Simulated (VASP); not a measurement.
# Rb (Fmmm) in VASP: a series of runs

Runs on Rb. Level: LDA. Tasks: single point.

Program: VASP 6.6.1. These are calculated values, not measurements. Logs are shortened: lines on timing, memory, paths and dates and some standing lists are left out, and cuts for length are marked.

**1. The cell of the first run**

The structure is orthorhombic, space group Fmmm (No. 69). The conventional cell has a = 5.612 Å, b = 7.416 Å, c = 8.457 Å, α = 90.00°, β = 90.00°, γ = 90.00°.

**2. Single point, LDA (strain +0.1312 x Voigt [0, 0, 0, 1, 0, 0])**

INCAR

```
ALGO = Fast ; EDIFF = 1E-6
ENCUT = 520 ; ISIF = 2
ISMEAR = 0 ; LASPH = T
LCHARG = T ; LELF = T
LREAL = F ; LVHAR = T
LWAVE = F ; NBANDS = 10
NELM = 100 ; PREC = Accurate
SIGMA = 0.15
```

KPOINTS

```
k-points
0
Gamma
  12 12 12
```

POSCAR

```
Rb
1.0
   -2.8060000000      2.9900736000      2.9900736000
    2.8060000000     -2.6219264000      2.6219264000
    2.8060000000      2.6219264000     -2.6219264000
Rb
1
Direct
    0.0000000000      0.0000000000      0.0000000000
```

Potentials or basis: VASP PAW LDA potentials, release 64 (Rb_sv).

Launch:

```
cat potpaw_LDA.64/Rb_sv/POTCAR > POTCAR
mpirun -np 1 vasp_std > vasp.out
```

OUTCAR:

```text
EDIFF = 1E-6
   ENCUT = 520
   ISIF = 2
   ISMEAR = 0
   LASPH = T
   LREAL = F
   NELM = 100
   PREC = Accurate

 ion  position               nearest neighbor table
   1  0.000  0.000  0.000-

  LATTYP: Found a face centered orthorhombic cell.
 ALAT       =     5.6120000000
 B/A-ratio  =     1.3214411527
 C/A-ratio  =     1.5069859721

  Lattice vectors:

 A1 = (   0.0000000000,   5.6120000000,   0.3681472000)
 A2 = (   2.8060000000,   2.9900736000,   2.9900736000)
 A3 = (   2.8060000000,   2.6219264000,  -2.6219264000)

Analysis of symmetry for initial positions (statically):
=====================================================================
 Subroutine PRICEL returns:
 Original cell was already a primitive cell.

 Routine SETGRP: Setting up the symmetry group for a
 face centered orthorhombic supercell.

 Subroutine GETGRP returns: Found  8 space group operations
 (whereof  8 operations were pure point group operations)
 out of a pool of  8 trial point group operations.

The static configuration has the point symmetry D_2h.

Analysis of symmetry for dynamics (positions and initial velocities):
=====================================================================
 Subroutine PRICEL returns:
 Original cell was already a primitive cell.

 Routine SETGRP: Setting up the symmetry group for a
 face centered orthorhombic supercell.

 Subroutine GETGRP returns: Found  8 space group operations
 (whereof  8 operations were pure point group operations)
 out of a pool of  8 trial point group operations.

The dynamic configuration has the point symmetry D_2h.

 Subroutine INISYM returns: Found  8 space group operations
 (whereof  8 operations are pure point group operations),
 and found     1 'primitive' translations

----------------------------------------------------------------------------------------

                                     Primitive cell

  volume of cell :      87.9934

  direct lattice vectors                    reciprocal lattice vectors
    -2.806000000  2.990073600  2.990073600     0.000000000  0.167219964  0.167219964
     2.806000000 -2.621926400  2.621926400     0.178189594 -0.011739758  0.178959722
     2.806000000  2.621926400 -2.621926400     0.178189594  0.178959722 -0.011739758

  length of vectors
     5.074910469  4.650014204  4.650014204     0.236484741  0.252816011  0.252816011

  position of ions in fractional coordinates (direct lattice)
     0.000000000  0.000000000  0.000000000

  ion indices of the primitive-cell ions
   primitive index   ion index
                 1           1

----------------------------------------------------------------------------------------

 KPOINTS: k-points

Automatic generation of k-mesh.
 Grid dimensions read from file:
 generate k-points for:   12   12   12

 Generating k-lattice:

  Cartesian coordinates                     Fractional coordinates (reciprocal lattice)
     0.000000000  0.013934997  0.013934997     0.083333333  0.000000000  0.000000000
     0.014849133 -0.000978313  0.014913310     0.000000000  0.083333333 -0.000000000
     0.014849133  0.014913310 -0.000978313     0.000000000 -0.000000000  0.083333333

  Length of vectors
     0.019707062  0.021068001  0.021068001

  Shift w.r.t. Gamma in fractional coordinates (k-lattice)
     0.000000000  0.000000000  0.000000000

 Subroutine IBZKPT returns following result:
 ===========================================

 Found    280 irreducible k-points:

 Following reciprocal coordinates:
            Coordinates               Weight
  0.000000  0.000000  0.000000      1.000000
  0.083333  0.000000  0.000000      2.000000
  0.166667  0.000000  0.000000      2.000000
  0.250000  0.000000  0.000000      2.000000
  0.333333  0.000000  0.000000      2.000000
  0.416667  0.000000  0.000000      2.000000
[... 16 lines left out ...]
  0.166667  0.250000 -0.000000      8.000000
  0.250000  0.250000  0.000000      8.000000
 [... further k-points ...]
   k-points           NKPTS =    280   k-points in BZ     NKDIM =    280   number of bands    NBANDS=     10
   number of dos      NEDOS =    301   number of ions     NIONS =      1
   total plane-waves  NPLWV =  51840
   dimension x,y,z NGX =    40 NGY =   36 NGZ =   36
   dimension x,y,z NGXF=    80 NGYF=   72 NGZF=   72
   ions per type =               1
   NGX,Y,Z   is equivalent  to a cutoff of  13.10, 12.87, 12.87 a.u.
   NGXF,Y,Z  is equivalent  to a cutoff of  26.21, 25.74, 25.74 a.u.
 SYSTEM =  unknown system
   PREC   = accura    normal or accurate (medium, high low for compatibility)
   ISTART =      0    job   : 0-new  1-cont  2-samecut
   ICHARG =      2    charge: 1-file 2-atom 10-const
   ISPIN  =      1    spin polarized calculation?
   LNONCOLLINEAR =      F non collinear calculations
   LSORBIT =      F    spin-orbit coupling
   LASPH  =      T    aspherical Exc in radial PAW
   ENCUT  =  520.0 eV  38.22 Ry    6.18 a.u.   9.44  8.65  8.65*2*pi/ulx,y,z
   NELM   =    100;   NELMIN=  2; NELMDL= -5     # of ELM steps
   EDIFF  = 0.1E-05   stopping-criterion for ELM
   LREAL  =      F    real-space projection
   EDIFFG = 0.1E-04   stopping-criterion for IOM
   NSW    =      0    number of steps for IOM
   IBRION =     -1    ionic relax: 0-MD 1-quasi-New 2-CG
   NFREE  =      0    steps in history (QN), initial steepest desc. (CG)
   ISIF   =      2    stress and relaxation
   ISYM   =      2    0-nonsym 1-usesym 2-fastsym
   POTIM  = 0.5000    time-step for ionic-motion
   TEBEG  =    0.0;   TEEND  =   0.0 temperature during run
   PSTRESS=    0.0 pullay stress
   NELECT =       9.0000    total number of electrons
   NUPDOWN=      -1.0000    fix difference up-down
   EMIN   =  10.00;   EMAX   =-10.00  energy-range for DOS
   EFERMI =   0.00;   METHOD = LEGACY
   ISMEAR =     0;   SIGMA  =   0.15  broadening in eV -4-tet -1-fermi 0-gaus
   EFERMI_NEDOS =   21; number of points for ismear=-14 and -15
   IALGO  =     68    algorithm
   IMIX   =      4    mixing-type and parameters
     AMIX     =   0.40;   BMIX     =  1.00
     AMIX_MAG =   1.60;   BMIX_MAG =  1.00
  volume/ion in A,a.u.               =      87.99       593.81
  Fermi-wavevector in a.u.,A,eV,Ry     =   0.765607  1.446787  7.975102  0.586153
  Thomas-Fermi vector in A             =   1.865764
   LORBIT       =      0    0 simple, 1 ext, 2 COOP (PROOUT), +10 PAW based schemes
   GGA     = CA    functional components
   LHFCALC =     F    Hartree Fock is set to
   AEXX    =    0.0000 exact exchange contribution
   IVDW    =     0    specifies the selected vdW correction
   LEPSILON=     F    determine dielectric tensor
   LRPA    =     F    only Hartree local field effects (RPA)
 non-spin polarized calculation
 RMM-DIIS sequential band-by-band and
 Gauss-broadening in eV      SIGMA  =   0.15
  energy-cutoff  :      520.00
  volume of cell :       87.99
 maximum number of plane-waves:      2397
 NGX is ok and might be reduce to    40

 number of electron       9.0000000 magnetization

 Free energy of the ion-electron system (eV)
  ---------------------------------------------------
  ext. energy  EPLUGINS =         0.00000000
  ---------------------------------------------------
  free energy    TOTEN  =        -1.04390820 eV

  energy without entropy =       -1.03354595  energy(sigma->0) =       -1.03872707

 E-fermi :  -0.1318     XC(G=0):  -5.7619

 val. band max:       -0.1319320327   @ k =   0.0833   0.5000   0.1667
 cond. band min:      -0.1050010532   @ k =   0.0000  -0.4167   0.4167
 fundamental gap:      0.0269309794
 Fermi energy:        -0.1318358317

 k-point     1 :       0.0000    0.0000    0.0000
  band No.  band energies     occupation
      1     -28.9247      2.00000
      2     -13.0302      2.00000
      3     -13.0168      2.00000
      4     -13.0091      2.00000
      5      -2.1614      2.00000
      6       3.1710      0.00000
      7       3.2171      0.00000
      8       3.7921      0.00000
      9       4.5030      0.00000
     10       4.7680      0.00000

 k-point     2 :       0.0833    0.0000    0.0000
  band No.  band energies     occupation
      1     -28.9246      2.00000
      2     -13.0357      2.00000
      3     -13.0181      2.00000
      4     -13.0093      2.00000
      5      -2.0873      2.00000
      6       3.0193      0.00000
      7       3.0985      0.00000
      8       3.8612      0.00000
      9       4.5154      0.00000
     10       4.7332      0.00000

 k-point     3 :       0.1667    0.0000    0.0000
  band No.  band energies     occupation
      1     -28.9240      2.00000
      2     -13.0508      2.00000
      3     -13.0218      2.00000
      4     -13.0098      2.00000
      5      -1.8695      2.00000
      6       2.5478      0.00000
      7       2.9227      0.00000
      8       4.0666      0.00000
      9       4.5622      0.00000
     10       4.7366      0.00000

 k-point     4 :       0.2500    0.0000    0.0000
  band No.  band energies     occupation
      1     -28.9233      2.00000
      2     -13.0713      2.00000
      3     -13.0269      2.00000
      4     -13.0106      2.00000
      5      -1.5219      2.00000
      6       1.9803      0.00000
      7       2.7198      0.00000
      8       4.4027      0.00000
      9       4.6655      0.00000
     10       4.7797      0.00000

 k-point     5 :       0.3333    0.0000    0.0000
  band No.  band energies     occupation
      1     -28.9226      2.00000
      2     -13.0915      2.00000
      3     -13.0319      2.00000
      4     -13.0114      2.00000
      5      -1.0689      2.00000
      6       1.3955      0.00000
      7       2.5460      0.00000
      8       4.7373      0.00000
      9       4.8484      0.00000
     10       4.8605      0.00000

 k-point     6 :       0.4167    0.0000    0.0000
  band No.  band energies     occupation
      1     -28.9220      2.00000
      2     -13.1061      2.00000
      3     -13.0356      2.00000
      4     -13.0120      2.00000
      5      -0.5566      1.99994
      6       0.8239      0.00000
      7       2.4323      0.00000
      8       4.5604      0.00000
      9       5.1193      0.00000
     10       5.4369      0.00000
[... 183 lines left out ...]
 k-point    21 :       0.0000    0.2500   -0.0000
  band No.  band energies     occupation
      1     -28.9218      2.00000
      2     -13.0804      2.00000
      3     -13.0406      2.00000
      4     -13.0138      2.00000
      5      -1.4245      2.00000
      6       2.3325      0.00000
      7       2.7551      0.00000
      8       3.9626      0.00000
      9       4.3566      0.00000
     10       4.6344      0.00000

 k-point    22 :       0.0833    0.2500    0.0000
  band No.  band energies     occupation
      1     -28.9214      2.00000
      2     -13.0874      2.00000
      3     -13.0487      2.00000
      4     -13.0153      2.00000
      5      -1.1591      2.00000
      6       2.0329      0.00000
      7       2.4768      0.00000
      8       4.2348      0.00000
      9       4.4154      0.00000
     10       4.8116      0.00000

 k-point    23 :       0.1667    0.2500   -0.0000
  band No.  band energies     occupation
      1     -28.9208      2.00000
      2     -13.0935      2.00000
      3     -13.0592      2.00000
      4     -13.0176      2.00000
      5      -0.7768      2.00000
      6       1.7244      0.00000
      7       2.1351      0.00000
      8       4.3136      0.00000
      9       4.5375      0.00000
     10       4.9458      0.00000

 k-point    24 :       0.2500    0.2500    0.0000
  band No.  band energies     occupation
      1     -28.9204      2.00000
      2     -13.0959      2.00000
      3     -13.0711      2.00000
      4     -13.0197      2.00000
      5      -0.2988      1.88459
      6       1.3354      0.00000
      7       1.8601      0.00000
      8       4.1831      0.00000
      9       4.5262      0.00000
     10       5.1946      0.00000

 [... further k-points ...]

------------------------ aborting loop because EDIFF is reached ----------------------------------------

  FORCE on cell =-STRESS in cart. coord.  units (eV):
  Direction    XX          YY          ZZ          XY          YZ          ZX
  --------------------------------------------------------------------------------------
  -------------------------------------------------------------------------------------
  Total       -0.1703463     -0.1895732     -0.1895732      0.0000000     -0.1207234      0.0000000
  in kB       -3.1016537     -3.4517347     -3.4517347      0.0000000     -2.1981236      0.0000000
  external PRESSURE =      -3.3350411 kB  Pullay stress =       0.0000000 kB

 VOLUME and BASIS-vectors are now :
 -----------------------------------------------------------------------------
  energy-cutoff  :      520.00
  volume of cell :       87.99
      direct lattice vectors                 reciprocal lattice vectors
    -2.806000000  2.990073600  2.990073600     0.000000000  0.167219964  0.167219964
     2.806000000 -2.621926400  2.621926400     0.178189594 -0.011739758  0.178959722
     2.806000000  2.621926400 -2.621926400     0.178189594  0.178959722 -0.011739758

 POSITION                                       TOTAL-FORCE (eV/Angst)
 -----------------------------------------------------------------------------------
      0.00000      0.00000      0.00000         0.000000      0.000000      0.000000
 -----------------------------------------------------------------------------------
    total drift:                                0.000000     -0.000000     -0.000000

  FREE ENERGIE OF THE ION-ELECTRON SYSTEM (eV)
  ---------------------------------------------------
  free  energy   TOTEN  =        -1.0439081964 eV

  energy  without entropy=       -1.0335459532  energy(sigma->0) =       -1.03872707
```

It took 74 s on 1 thread of Intel Xeon 6975P-C (Granite Rapids), shared host; peak memory 0.35 GiB.

Results:

```
Free energy            : -1.0439 eV
Pressure               : -0.3 GPa
Band gap on the k mesh : zero (an odd number of electrons rules out a gap without spin polarisation)
```

Stress tensor (GPa, compression positive):
```
-0.31  0.00  0.00
 0.00 -0.35 -0.22
 0.00 -0.22 -0.35
```

Levels at points of the mesh, in eV from the Fermi level:
```csv
k point,band 1,band 2,band 3,band 4,band 5,band 6,band 7,band 8
"(0.00, 0.00, 0.00)",-28.79,-12.90,-12.88,-12.88,-2.03,3.30,3.35,3.92
"(0.50, 0.00, 0.00)",-28.79,-12.98,-12.91,-12.88,-0.07,0.58,2.52,4.60
"(0.00, 0.50, 0.00)",-28.79,-13.01,-12.92,-12.88,0.21,0.87,2.48,4.27
"(0.00, 0.50, 0.50)",-28.78,-13.03,-12.95,-12.89,0.44,1.20,2.51,3.87
"(0.50, 0.50, 0.50)",-28.78,-13.00,-12.97,-12.94,1.23,1.30,3.32,3.35
```

Caveat: the cell differs from its parent crystal (strain +0.1312 x Voigt [0, 0, 0, 1, 0, 0]).

**3. Single point, LDA (strain +0.1125 x Voigt [0, 0, 0, 1, 0, 0])**

INCAR

```
SYSTEM = Rb
ALGO = Fast ; EDIFF = 1E-6
ENCUT = 520 ; GGA = CA
ISIF = 2 ; ISMEAR = 0
LASPH = .True. ; LCHARG = .False.
LREAL = .False. ; LWAVE = .False.
NBANDS = 10 ; NELM = 100
PREC = Accurate ; SIGMA = 0.15
```

KPOINTS

```
k-points
0
Gamma
  12 12 12
  0 0 0
```

POSCAR

```
Rb
1.0
   -2.8060000000      2.9638375000      2.9638375000
    2.8060000000     -2.6481625000      2.6481625000
    2.8060000000      2.6481625000     -2.6481625000
Rb
1
Direct
    0.0000000000      0.0000000000      0.0000000000
```

Potentials or basis: VASP PAW LDA potentials, release 64 (Rb_sv).

Launch:

```
cat potpaw_LDA.64/Rb_sv/POTCAR > POTCAR
mpirun -np 1 vasp_std > vasp.out
```

It took 74 s on 1 thread of Intel Xeon 6975P-C (Granite Rapids), shared host; peak memory 0.35 GiB.

It converged, with:

- Free energy: -1.0458 eV
- Pressure: -0.3 GPa
- Band gap on the k mesh: zero (an odd number of electrons rules out a gap without spin polarisation)

Stress tensor (GPa, compression positive):
```
-0.32  0.00  0.00
 0.00 -0.35 -0.19
 0.00 -0.19 -0.35
```

Levels at points of the mesh, in eV from the Fermi level:
```
           k point  band 1  band 2  band 3  band 4  band 5  band 6  band 7  band 8  band 9
(0.00, 0.00, 0.00)  -28.79  -12.89  -12.88  -12.87   -2.03    3.35    3.41    3.88    4.63
(0.50, 0.00, 0.00)  -28.79  -12.98  -12.90  -12.88   -0.03    0.62    2.53    4.54    5.54
(0.00, 0.50, 0.00)  -28.78  -13.00  -12.92  -12.88    0.21    0.87    2.49    4.26    5.09
(0.00, 0.50, 0.50)  -28.78  -13.02  -12.94  -12.89    0.41    1.15    2.52    3.92    4.80
(0.50, 0.50, 0.50)  -28.78  -12.99  -12.97  -12.94    1.24    1.29    3.32    3.34    3.39
```

Caveat: the cell differs from its parent crystal (strain +0.1125 x Voigt [0, 0, 0, 1, 0, 0]).

**4. Single point, LDA (strain +0.0937 x Voigt [0, 0, 0, 1, 0, 0])**

INCAR

```
SYSTEM = Rb
  PREC = Accurate
  ENCUT = 520
  EDIFF = 1E-7
  ISMEAR = 0
  SIGMA = 0.15
  LREAL = .FALSE.
  LASPH = .TRUE.
  NELM = 80
  ALGO = Fast
  ISIF = 2
  LWAVE = .FALSE.
  LCHARG = .FALSE.
  NBANDS = 10
```

KPOINTS

```
Automatic mesh
0
G
  12 12 12
  0 0 0
```

POSCAR

```
Rb
1.0
   -2.8060000000      2.9374611000      2.9374611000
    2.8060000000     -2.6745389000      2.6745389000
    2.8060000000      2.6745389000     -2.6745389000
Rb
1
Direct
    0.0000000000      0.0000000000      0.0000000000
```

Launch:

```
cat potpaw_LDA.64/Rb_sv/POTCAR > POTCAR
mpirun -np 1 vasp_std > vasp.out
```

Run time: 97 s. Hardware: 1 thread of Intel Xeon 6975P-C (Granite Rapids), shared host; peak memory 0.35 GiB.

It converged, with:

```yaml
Free_energy: -1.0474 eV
Pressure: -0.3 GPa
Band_gap_on_the_k_mesh: zero (an odd number of electrons rules out a gap without spin polarisation)
```

Stress tensor (GPa, compression positive):
```
-0.34  0.00  0.00
 0.00 -0.35 -0.15
 0.00 -0.15 -0.35
```

Levels at points of the mesh, in eV from the Fermi level:
```
           k point  band 2  band 3  band 4  band 5  band 6  band 7
(0.00, 0.00, 0.00)  -12.89  -12.88  -12.87   -2.02    3.39    3.46
(0.50, 0.00, 0.00)  -12.98  -12.90  -12.88    0.01    0.66    2.53
(0.00, 0.50, 0.00)  -13.00  -12.92  -12.88    0.21    0.87    2.51
(0.00, 0.50, 0.50)  -13.01  -12.93  -12.88    0.38    1.10    2.52
(0.50, 0.50, 0.50)  -12.98  -12.96  -12.94    1.25    1.28    3.32
```

Caveat: the cell differs from its parent crystal (strain +0.0937 x Voigt [0, 0, 0, 1, 0, 0]).

**5. The runs side by side**

```tsv
cell	further INCAR settings	gap on the mesh (eV)	pressure (GPa)
a = 5.075, b = 4.650, c = 4.650 Å, angles 105.8, 109.5, 109.5°, 1 atom	ALGO = Fast; EDIFF = 1e-06; NBANDS = 10	none	-0.3
a = 5.044, b = 4.680, c = 4.680 Å, angles 106.3, 109.5, 109.5°, 1 atom	ALGO = Fast; EDIFF = 1e-06; NBANDS = 10	none	-0.3
a = 5.013, b = 4.710, c = 4.710 Å, angles 106.9, 109.5, 109.5°, 1 atom	ALGO = Fast; EDIFF = 1e-07; NBANDS = 10	none	-0.3
```

Alike in all rows: task single point; level LDA; potentials or basis VASP PAW LDA potentials, release 64 (Rb_sv); no spin polarisation; k mesh 12 × 12 × 12; cutoff (eV) 520; smearing gaussian 0.15 eV.

Total energies depend on the potentials used, so only differences within one code and one set of settings carry meaning.

The gap in the log of VASP goes by the Fermi energy; the results here count the filled bands.